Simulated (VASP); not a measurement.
# KBr (F-43m) in VASP: single point with HSE06

Aim: the single point of KBr with HSE06.

All numbers are computed with VASP 6.6.1; they aren't measurements. Logs are shortened: lines on timing, memory, paths and dates and some standing lists are left out, and cuts for length are marked.

### 1 The cell of the first run

The structure is cubic, space group F-43m (No. 216). Conventional cell: a = 7.377 Å, b = 7.377 Å, c = 7.377 Å, α = 90.00°, β = 90.00°, γ = 90.00°. Within 4.2 Å of K (site symmetry -43m) lie 4 Br at 3.19 Å. Within 4.2 Å of Br (site symmetry -43m) lie 4 K at 3.19 Å.

### 2 Single point, HSE06, non-collinear spin, zero start, spin-orbit coupling

File POSCAR:

```
KBr
1.0
    0.0000000000      3.6882992884      3.6882992884
    3.6882992884      0.0000000000      3.6882992884
    3.6882992884      3.6882992884      0.0000000000
K Br
1 1
Direct
    0.0000000000      0.0000000000      0.0000000000
    0.2500000000      0.2500000000      0.2500000000
```

File INCAR.step1:

```
ALGO = Normal
EDIFF = 1E-5
ENCUT = 520
GGA = PE
GGA_COMPAT = False
ISIF = 2
ISMEAR = 0
KPAR = 2
LASPH = True
LCHARG = False
LORBIT = 11
LORBMOM = True
LREAL = False
LSORBIT = True
LWAVE = True
MAGMOM = 0 0 0 0 0 0
NBANDS = 28
NELM = 150
PREC = Accurate
SIGMA = 0.01
```

File INCAR.step2:

```
ALGO = Normal
EDIFF = 1E-7
ENCUT = 520
GGA = PE
GGA_COMPAT = False
HFSCREEN = 0.2079
ISIF = 2
ISMEAR = 0
ISTART = 1
KPAR = 2
LASPH = True
LCHARG = False
LHFCALC = True
LORBIT = 11
LORBMOM = True
LREAL = False
LSORBIT = True
LWAVE = False
MAGMOM = 0 0 0 0 0 0
NBANDS = 28
NELM = 150
PREC = Accurate
PRECFOCK = Normal
SIGMA = 0.01
```

File KPOINTS:

```
k-points
0
Gamma
  4 4 4
```

Potentials or basis: VASP PAW PBE potentials, release 64 (K_sv, Br).

Started as:

```sh
$ cat potpaw_PBE.64/K_sv/POTCAR potpaw_PBE.64/Br/POTCAR > POTCAR
$ cp INCAR.step1 INCAR
$ mpirun -np 2 vasp_ncl > vasp.out
$ cp INCAR.step2 INCAR
$ mpirun -np 2 vasp_ncl > vasp.out
```

OUTCAR:

```text
EDIFF = 1E-7
   ENCUT = 520
   GGA = PE
   HFSCREEN = 0.2079
   ISIF = 2
   ISMEAR = 0
   ISTART = 1
   LASPH = True
   LHFCALC = True
   LORBIT = 11
   LREAL = False
   LSORBIT = True
   NELM = 150
   PREC = Accurate
   PRECFOCK = Normal

 ion  position               nearest neighbor table
   1  0.000  0.000  0.000-   2 3.19   2 3.19   2 3.19   2 3.19
   2  0.250  0.250  0.250-   1 3.19   1 3.19   1 3.19   1 3.19

  LATTYP: Found a face centered cubic cell.
 ALAT       =     7.3765985768

  Lattice vectors:

 A1 = (   0.0000000000,   3.6882992884,   3.6882992884)
 A2 = (   3.6882992884,   0.0000000000,   3.6882992884)
 A3 = (   3.6882992884,   3.6882992884,   0.0000000000)

Analysis of symmetry for initial positions (statically):
=====================================================================
 Subroutine PRICEL returns:
 Original cell was already a primitive cell.

 Routine SETGRP: Setting up the symmetry group for a
 face centered cubic supercell.

 Subroutine GETGRP returns: Found 24 space group operations
 (whereof 24 operations were pure point group operations)
 out of a pool of 48 trial point group operations.

The static configuration has the point symmetry T_d .

Analysis of symmetry for dynamics (positions and initial velocities):
=====================================================================
 Subroutine PRICEL returns:
 Original cell was already a primitive cell.

 Routine SETGRP: Setting up the symmetry group for a
 face centered cubic supercell.

 Subroutine GETGRP returns: Found 24 space group operations
 (whereof 24 operations were pure point group operations)
 out of a pool of 48 trial point group operations.

The dynamic configuration has the point symmetry T_d .

Analysis of structural, dynamic, and magnetic symmetry:
=====================================================================
 Subroutine PRICEL returns:
 Original cell was already a primitive cell.

 Routine SETGRP: Setting up the symmetry group for a
 face centered cubic supercell.

 Subroutine GETGRP returns: Found 24 space group operations
 (whereof 24 operations were pure point group operations)
 out of a pool of 48 trial point group operations.

The overall configuration has the point symmetry T_d .

 Subroutine INISYM returns: Found 24 space group operations
 (whereof 24 operations are pure point group operations),
 and found     1 'primitive' translations

----------------------------------------------------------------------------------------

                                     Primitive cell

  volume of cell :     100.3479

  direct lattice vectors                    reciprocal lattice vectors
     0.000000000  3.688299288  3.688299288    -0.135563836  0.135563836  0.135563836
     3.688299288  0.000000000  3.688299288     0.135563836 -0.135563836  0.135563836
     3.688299288  3.688299288  0.000000000     0.135563836  0.135563836 -0.135563836

  length of vectors
     5.216042876  5.216042876  5.216042876     0.234803452  0.234803452  0.234803452

  position of ions in fractional coordinates (direct lattice)
     0.000000000  0.000000000  0.000000000
     0.250000000  0.250000000  0.250000000

  ion indices of the primitive-cell ions
   primitive index   ion index
                 1           1
                 2           2

----------------------------------------------------------------------------------------

 KPOINTS: k-points

Automatic generation of k-mesh.
 Grid dimensions read from file:
 generate k-points for:    4    4    4

 Generating k-lattice:

  Cartesian coordinates                     Fractional coordinates (reciprocal lattice)
    -0.033890959  0.033890959  0.033890959     0.250000000  0.000000000  0.000000000
[... 88 lines left out ...]
  NGX = 30; NGY = 30; NGZ = 30

 number of electron      15.9999997 magnetization      -0.0000000     -0.0000000     -0.0000000

 number of electron      15.9999997 magnetization       0.0000000      0.0000000      0.0000000

 Free energy of the ion-electron system (eV)
  ---------------------------------------------------
  ext. energy  EPLUGINS =         0.00000000
  ---------------------------------------------------
  free energy    TOTEN  =        -7.00062310 eV

  energy without entropy =       -7.00062310  energy(sigma->0) =       -7.00062310

 E-fermi :  -3.6998     XC(G=0):  -5.0233

 val. band max:       -3.8435228770   @ k =   0.5000   0.0000   0.0000
 cond. band min:       1.3927120987   @ k =   0.0000   0.0000   0.0000
 fundamental gap:      5.2362349757
 Fermi energy:        -3.6998146201

 k-point     1 :       0.0000    0.0000    0.0000
  band No.  band energies     occupation
      1     -33.9622      1.00000
      2     -33.9622      1.00000
      3     -16.8732      1.00000
      4     -16.8732      1.00000
      5     -16.2910      1.00000
      6     -16.2910      1.00000
[... 299 lines left out ...]
     27       7.2251      0.00000
     28       7.2265      0.00000

------------------------ aborting loop because EDIFF is reached ----------------------------------------

  FORCE on cell =-STRESS in cart. coord.  units (eV):
  Direction    XX          YY          ZZ          XY          YZ          ZX
  --------------------------------------------------------------------------------------
  -------------------------------------------------------------------------------------
  Total        0.1020163      0.1020163      0.1020163      0.0000000      0.0000000     -0.0000000
  in kB        1.6288153      1.6288153      1.6288153      0.0000000      0.0000000     -0.0000000
  external PRESSURE =       1.6288153 kB  Pullay stress =       0.0000000 kB

 VOLUME and BASIS-vectors are now :
 -----------------------------------------------------------------------------
  energy-cutoff  :      520.00
  volume of cell :      100.35
      direct lattice vectors                 reciprocal lattice vectors
     0.000000000  3.688299288  3.688299288    -0.135563836  0.135563836  0.135563836
     3.688299288  0.000000000  3.688299288     0.135563836 -0.135563836  0.135563836
     3.688299288  3.688299288  0.000000000     0.135563836  0.135563836 -0.135563836

 POSITION                                       TOTAL-FORCE (eV/Angst)
 -----------------------------------------------------------------------------------
      0.00000      0.00000      0.00000         0.000000      0.000000      0.000000
      1.84415      1.84415      1.84415        -0.000000     -0.000000     -0.000000
 -----------------------------------------------------------------------------------
    total drift:                                0.000001      0.000004      0.000002

  FREE ENERGIE OF THE ION-ELECTRON SYSTEM (eV)
  ---------------------------------------------------
  free  energy   TOTEN  =        -7.0006231037 eV

  energy  without entropy=       -7.0006231037  energy(sigma->0) =       -7.00062310

 orbital moment (x)

 # of ion     p       d       tot
 ----------------------------------------
  1        -0.000   0.000   0.000
  2        -0.000   0.000  -0.000
 ----------------------------------------
           -0.000   0.000   0.000

 orbital moment (y)

 # of ion     p       d       tot
 ----------------------------------------
  1         0.000   0.000   0.000
  2        -0.000   0.000  -0.000
 ----------------------------------------
           -0.000   0.000   0.000

 orbital moment (z)

 # of ion     p       d       tot
 ----------------------------------------
  1         0.000   0.000   0.000
  2        -0.000   0.000  -0.000
 ----------------------------------------
           -0.000   0.000   0.000

 Spin-Orbit-Coupling matrix elements

 Ion:    1  E_soc:     -0.0079355
 l=   1
     0.0000000    -0.0013218    -0.0013218
    -0.0013218     0.0000000    -0.0013218
    -0.0013218    -0.0013218     0.0000000
 l=   2
     0.0000000    -0.0000004     0.0000000    -0.0000004    -0.0000005
    -0.0000004     0.0000000    -0.0000003    -0.0000004    -0.0000001
     0.0000000    -0.0000003     0.0000000    -0.0000003     0.0000000
    -0.0000004    -0.0000004    -0.0000003     0.0000000    -0.0000001
    -0.0000005    -0.0000001     0.0000000    -0.0000001     0.0000000
 l=   3
     0.0000000     0.0000000     0.0000000     0.0000000     0.0000000     0.0000000     0.0000000
     0.0000000     0.0000000     0.0000000     0.0000000     0.0000000     0.0000000     0.0000000
     0.0000000     0.0000000     0.0000000     0.0000000     0.0000000     0.0000000     0.0000000
     0.0000000     0.0000000     0.0000000     0.0000000     0.0000000     0.0000000     0.0000000
     0.0000000     0.0000000     0.0000000     0.0000000     0.0000000     0.0000000     0.0000000
     0.0000000     0.0000000     0.0000000     0.0000000     0.0000000     0.0000000     0.0000000
     0.0000000     0.0000000     0.0000000     0.0000000     0.0000000     0.0000000     0.0000000

 Ion:    2  E_soc:     -0.0494173
 l=   1
     0.0000000    -0.0082361    -0.0082361
    -0.0082361     0.0000000    -0.0082361
    -0.0082361    -0.0082361     0.0000000
 l=   2
     0.0000000    -0.0000001     0.0000000    -0.0000001    -0.0000001
    -0.0000001     0.0000000    -0.0000000    -0.0000001    -0.0000000
     0.0000000    -0.0000000     0.0000000    -0.0000000     0.0000000
    -0.0000001    -0.0000001    -0.0000000     0.0000000    -0.0000000
    -0.0000001    -0.0000000     0.0000000    -0.0000000     0.0000000
 l=   3
     0.0000000     0.0000000     0.0000000     0.0000000     0.0000000     0.0000000     0.0000000
     0.0000000     0.0000000     0.0000000     0.0000000     0.0000000     0.0000000     0.0000000
     0.0000000     0.0000000     0.0000000     0.0000000     0.0000000     0.0000000     0.0000000
     0.0000000     0.0000000     0.0000000     0.0000000     0.0000000     0.0000000     0.0000000
     0.0000000     0.0000000     0.0000000     0.0000000     0.0000000     0.0000000     0.0000000
     0.0000000     0.0000000     0.0000000     0.0000000     0.0000000     0.0000000     0.0000000
     0.0000000     0.0000000     0.0000000     0.0000000     0.0000000     0.0000000     0.0000000

 total charge

# of ion       s       p       d       tot
------------------------------------------
    1        1.959   5.628   0.020   7.606
    2        1.593   3.339   0.001   4.933
--------------------------------------------------
tot          3.552   8.966   0.020  12.538

 magnetization (x)

# of ion       s       p       d       tot
------------------------------------------
    1        0.000   0.000  -0.000   0.000
    2       -0.000  -0.000  -0.000  -0.000
--------------------------------------------------
tot          0.000  -0.000  -0.000  -0.000

 magnetization (y)

# of ion       s       p       d       tot
------------------------------------------
    1        0.000  -0.000  -0.000  -0.000
    2        0.000   0.000   0.000   0.000
--------------------------------------------------
tot          0.000  -0.000  -0.000  -0.000

 magnetization (z)

# of ion       s       p       d       tot
------------------------------------------
    1        0.000   0.000  -0.000   0.000
    2       -0.000  -0.000   0.000  -0.000
--------------------------------------------------
tot          0.000  -0.000  -0.000  -0.000
```

It took 57 min on 2 MPI ranks of Intel Xeon Platinum 8259CL at 2.50GHz (Skylake/Cascade Lake), shared host; peak memory 0.64 GiB.

What came out:

* Free energy: -7.0006 eV
* Pressure: 0.2 GPa
* Net moment: 0.00 μB per cell
* Valence electrons inside the program's atomic spheres: K 7.61; Br 4.93

Moments on the atoms (μB; x, y, z):
```
K   0.00 0.00 0.00
Br  0.00 0.00 0.00
```

Caveat: the k points lie up to 0.37 Å⁻¹ apart; the structure was generated, so it needn't be the stable form of KBr; the PAW data sets were made with another functional, which shifts forces and pressure a little.
